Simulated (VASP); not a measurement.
Write the native input for VASP 6.6.1 that does the following.

```
Task                   : single point
Functional             : PBE
Potentials or basis    : VASP PAW PBE potentials, release 64 (Mg_sv, O)
Cutoff                 : 840 eV
k mesh                 : 8 × 8 × 8
Occupations            : fermi-dirac, width 0.05 eV
Spin                   : no spin polarisation
Dipole correction      : no
Further INCAR settings : ALGO = Normal; EDIFF = 1e-06; NBANDS = 15
```

The structure of MgO lies in POSCAR:

```
MgO
1.0
    0.0000000000      2.1060700000      2.1060700000
    2.1060700000      0.0000000000      2.1060700000
    2.1060700000      2.1060700000      0.0000000000
Mg O
1 1
Direct
    0.0000000000      0.0000000000      0.0000000000
    0.5000000000      0.5000000000      0.5000000000
```

The input as run:

INCAR

```
SYSTEM = MgO
PREC = Accurate ; ENCUT = 840
EDIFF = 1E-6 ; ISMEAR = -1
SIGMA = 0.05 ; LREAL = .FALSE.
LASPH = .TRUE. ; NELM = 120
ALGO = Normal ; ISIF = 2
LWAVE = .FALSE. ; LCHARG = .FALSE.
GGA = PE ; NBANDS = 15
GGA_COMPAT = .FALSE.
```

KPOINTS

```
Automatic mesh
0
G
  8 8 8
  0 0 0
```

Potentials or basis: VASP PAW PBE potentials, release 64 (Mg_sv, O).

Launch:

```console
$ cat potpaw_PBE.64/Mg_sv/POTCAR potpaw_PBE.64/O/POTCAR > POTCAR
$ mpirun -np 1 vasp_std > vasp.out
```

Results of the run:

```
Pressure               : 4.8 GPa
Band gap on the k mesh : 4.74 eV
```

Caveat: the cell stands under pressure.

Run time: 25 s on 1 thread of Intel(R) Xeon(R) Platinum 8259CL CPU @ 2.50GHz (Skylake/Cascade Lake), on a shared host, peak memory 0.15 GiB.
